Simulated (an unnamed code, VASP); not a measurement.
ZnSeS: VASP beside the unnamed code

```xyz
6
Lattice="4.0096 0.1021 0.0551 2.0306 5.0352 0.2375 0.7406 2.1433 7.7536" Properties=species:S:1:pos:R:3 pbc="T T T"
Zn    4.7483    7.0169    7.6802
Zn    3.6475    3.1262    3.5397
Se    3.1046    2.8026    1.1949
Se    2.3039    1.5843    5.0635
S     3.8689    0.7291    0.6799
S     1.5306    3.7080    4.5693
```

Change from the starting cell: the structure that the rattled cell fell into.

Alike in both runs: functional PBE; k mesh 4 × 4 × 2; occupations gaussian, width 0.1 eV; no spin polarisation.

The unnamed code relaxed the structure, and its values are those at the end. VASP's run is a single point on that final structure, the one shown.

|  | VASP | unnamed code |
| --- | --- | --- |
| version | VASP 6.6.1 | unnamed code |
| potentials or method | VASP PAW PBE potentials, release 64 (Zn, Se, S), cutoff 520 eV | scalar-relativistic, plane waves, PAW |
| valence electrons in the cell | 48 | 68 |

VASP gave:

| Property | Result |
| --- | --- |
| gap on the k mesh at the Fermi level (eV) | 0.94 |
| least direct gap on the mesh (eV) | 1.09 |
| pressure (GPa) | 0.1 |
| rms of the force components (eV/Å) | 0.010 |

Question: What did the unnamed code give for the same quantities?

Answer: gap on the k mesh at the Fermi level (eV): 0.93; least direct gap on the mesh (eV): 1.08; pressure (GPa): 0.1; rms of the force components (eV/Å): 0.016.

VASP's potentials hold 48 valence electrons a cell and the unnamed code's 68, so a difference there can come from the potentials and not from the codes.

The k mesh is coarse, so the values compare programs but aren't converged.

Run times:

- unnamed code: 45 s of wall time on 1 thread of an Intel Xeon Gold 6455B (Sapphire Rapids), started by `dft run input.yaml --threads 1 --pin off --max-ram 2560MiB --backend cpu --events-out ev --progress --plain --runs-dir out`.

Each run was timed once on a shared host, so it is rough. The unnamed code's time covers its whole relaxation, of 6 steps. The unnamed code was a development build.
